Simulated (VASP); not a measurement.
ZnO5:

```
Zn O
1.0
     2.60055    0.00000    0.00000
    -1.30028    2.25214    0.00000
     0.00000    0.00000   12.58936
Zn O
1 5
Direct
  0.00000 0.00000 0.00000
  0.33333 0.66667 0.82060
  0.00000 0.00000 0.66375
  0.33333 0.66667 0.50000
  0.00000 0.00000 0.33625
  0.33333 0.66667 0.17940
```

The cell was generated, and may not be a known phase.

| Item | Value |
| --- | --- |
| Program | VASP 6.6.1 |
| Task | relaxation of cell and atoms |
| Functional | PBE |
| Potentials or basis | VASP PAW PBE potentials, release 64 (Zn, O) |
| Cutoff | 600 eV |
| k mesh | 6 × 6 × 2 |
| Occupations | gaussian, width 0.1 eV |
| Spin | collinear spin, ferromagnetic start |
| Starting moments | [0.0, 1.0, 1.0, 1.0, 1.0, 1.0] μB |

At the start: pressure -4.1 GPa; volume 12.29 Å³/atom.

Where does the relaxation end?

Over 25 steps the energy falls by 664.2 meV/atom and the volume is 9.63 Å³/atom (-21.6 %); space group P-6m2 (No. 187, to 0.1 Å) before and after; moment 0.00 μB per cell.

Step by step:
```
step  energy change (eV)  largest force (eV/Å)  pressure (GPa)  volume (Å³)
   1              0.0000                0.9518           -4.14        73.73
   2             -0.2255                1.0731           -2.09        70.38
   3             -1.1908                2.2722            5.95        60.70
   4             -0.2813                4.1458           74.78        43.07
   5             -0.3223                1.5171           -4.24        57.17
   6             -1.4156                2.0915           16.08        49.94
   7             -1.4675                1.9701           26.52        48.01
   8             -1.4671                2.0174           22.18        48.75
   9             -1.5071                1.9846           23.98        48.47
  10             -1.5848                1.8809           30.01        47.62
  11             -1.4971                2.0727           45.22        45.90
  12             -1.5975                1.8247           33.12        47.22
  13             -1.6996                1.7844           32.19        47.41
  14             -1.9905                1.6726           29.64        47.97
  15             -2.5002                1.3991           25.13        49.07
  16             -3.2672                0.9464           18.10        51.22
  17             -3.8653                0.8531           10.03        55.21
  18             -3.8646                0.8417            9.48        55.64
  19             -3.9434                0.4875            5.12        56.71
  20             -3.9827                0.0527           -0.51        58.30
  21             -3.9828                0.0652           -0.29        58.23
  22             -3.9828                0.0746           -0.12        58.17
  23             -3.9832                0.0691           -0.09        58.14
  24             -3.9841                0.0558           -0.02        58.03
  25             -3.9850                0.0331            0.15        57.81
```

Final structure:
```yaml
crystal:
  lattice:
    - [2.89361, 0.00000, 0.00000]
    - [-1.44680, 2.50594, 0.00000]
    - [0.00000, 0.00000, 7.97219]
  atoms:
    - { symbol: Zn, position: [0.00000, 0.00000, 0.00000] }
    - { symbol: O, position: [0.33333, 0.66667, 0.85698] }
    - { symbol: O, position: [0.00000, 0.00000, 0.64722] }
    - { symbol: O, position: [0.33333, 0.66667, 0.50000] }
    - { symbol: O, position: [0.00000, 0.00000, 0.35278] }
    - { symbol: O, position: [0.33333, 0.66667, 0.14302] }
```

Caveat: the k points lie up to 0.42 Å⁻¹ apart in the final cell; the volume moved by over 15 % at a fixed basis, so the end points are rough.

The PBE cell relaxation behind this (6 atoms in its input) took 36 min of wall time on one MPI rank of Intel Xeon Platinum 8488C (Sapphire Rapids). The command was `mpirun -np 1 vasp_std > vasp.out`. The host was shared, so the time is rough.
